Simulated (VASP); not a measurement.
Set up this calculation in VASP 6.6.1, as the native input.

```
Task                   : single point
Functional             : r2SCAN
Potentials or basis    : VASP PAW PBE potentials, release 64 (Si, C)
Cutoff                 : 660 eV
k mesh                 : 8 × 8 × 8
Occupations            : gaussian, width 0.1 eV
Spin                   : no spin polarisation
Dipole correction      : no
Further INCAR settings : ALGO = Normal; EDIFF = 1e-06; NBANDS = 11
```

The system is SiC.

```
Si C
1.0
     0.00000    2.18000    2.18000
     2.18000    0.00000    2.18000
     2.18000    2.18000    0.00000
Si C
1 1
Direct
  0.00000 0.00000 0.00000
  0.25000 0.25000 0.25000
```

The input as run:

POSCAR

```
SiC
1.0
    0.0000000000      2.1800000000      2.1800000000
    2.1800000000      0.0000000000      2.1800000000
    2.1800000000      2.1800000000      0.0000000000
Si C
1 1
Direct
    0.0000000000      0.0000000000      0.0000000000
    0.2500000000      0.2500000000      0.2500000000
```

INCAR.step1

```
SYSTEM = SiC
ALGO = Normal
EDIFF = 1E-5
ENCUT = 660
GGA = PE
GGA_COMPAT = .FALSE.
ISMEAR = 0
LASPH = .TRUE.
LCHARG = .FALSE.
LREAL = .FALSE.
LWAVE = .TRUE.
NBANDS = 11
NELM = 120
PREC = Accurate
SIGMA = 0.1
```

INCAR.step2

```
SYSTEM = SiC
ALGO = Normal
EDIFF = 1E-6
ENCUT = 660
GGA_COMPAT = .FALSE.
ISIF = 2
ISMEAR = 0
ISTART = 1
LASPH = .TRUE.
LCHARG = .FALSE.
LMIXTAU = .TRUE.
LREAL = .FALSE.
LWAVE = .FALSE.
METAGGA = R2SCAN
NBANDS = 11
NELM = 120
PREC = Accurate
SIGMA = 0.1
```

KPOINTS

```
k-points
0
G
  8 8 8
  0 0 0
```

Potentials or basis: VASP PAW PBE potentials, release 64 (Si, C).

The run is started by

```bash
$ cat potpaw_PBE.64/Si/POTCAR potpaw_PBE.64/C/POTCAR > POTCAR
$ cp INCAR.step1 INCAR
$ mpirun -np 1 vasp_std > vasp.out
$ cp INCAR.step2 INCAR
$ mpirun -np 1 vasp_std > vasp.out
```

It gave:

```json
{"Pressure": "-1.0 GPa", "Band gap on the k mesh": "1.73 eV (least direct gap 5.06 eV)"}
```

Caveat: the PAW data sets were made with another functional, which shifts forces and pressure a little.

Run time: 29 s on 1 thread of Intel Xeon 8481C, with other jobs on the host, peak memory 0.16 GiB.
